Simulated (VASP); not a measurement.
Here is a VASP 6.6.1 calculation.

Contents of INCAR:

```
SYSTEM = Ag2ClF
PREC = Accurate
ENCUT = 600
EDIFF = 1E-6
ISMEAR = -1
SIGMA = 0.02
LREAL = .FALSE.
LASPH = .TRUE.
NELM = 120
ALGO = Normal
ISIF = 2
LWAVE = .FALSE.
LCHARG = .TRUE.
GGA = CA
LELF = .TRUE.
LVHAR = .TRUE.
NBANDS = 26
GGA_COMPAT = .FALSE.
```

File KPOINTS:

```
Automatic mesh
0
G
  6 6 6
  0 0 0
```

POSCAR

```
Ag2ClF
1.0
    1.9433225750      1.1219778118      5.3283099980
   -1.9433225750      1.1219778118      5.3283099980
    0.0000000000     -2.2439556236      5.3283099980
F Cl Ag
1 1 2
Direct
    1.0000000000      0.0000000000      0.0000000000
    0.5000000000      0.5000000000      0.5000000000
    0.2656404833      0.2656404833      0.2656404833
    0.7343595167      0.7343595167      0.7343595167
```

Potentials or basis: VASP PAW LDA potentials, release 64 (F, Cl, Ag).

Run with:

```bash
$ cat potpaw_LDA.64/F/POTCAR potpaw_LDA.64/Cl/POTCAR potpaw_LDA.64/Ag/POTCAR > POTCAR
$ mpirun -np 1 vasp_std > vasp.out
```

What does it give for the band gap on the k mesh?

Zero (filled and empty bands touch).

What does it give for the pressure?

-6.3 GPa.

Forces in eV/Å, atoms in the order of the input:
```
F    0.000  0.000  0.000
Cl   0.000  0.000  0.000
Ag   0.000  0.000 -0.014
Ag   0.000  0.000  0.014
```

Caveat: the cell stands under tension; semilocal functionals underestimate gaps, and a narrow one can read as zero.

The LDA single point behind this (4 atoms in its input) needed 97 s of wall time on one MPI rank of Intel Xeon (Emerald Rapids). The host was shared with other jobs.
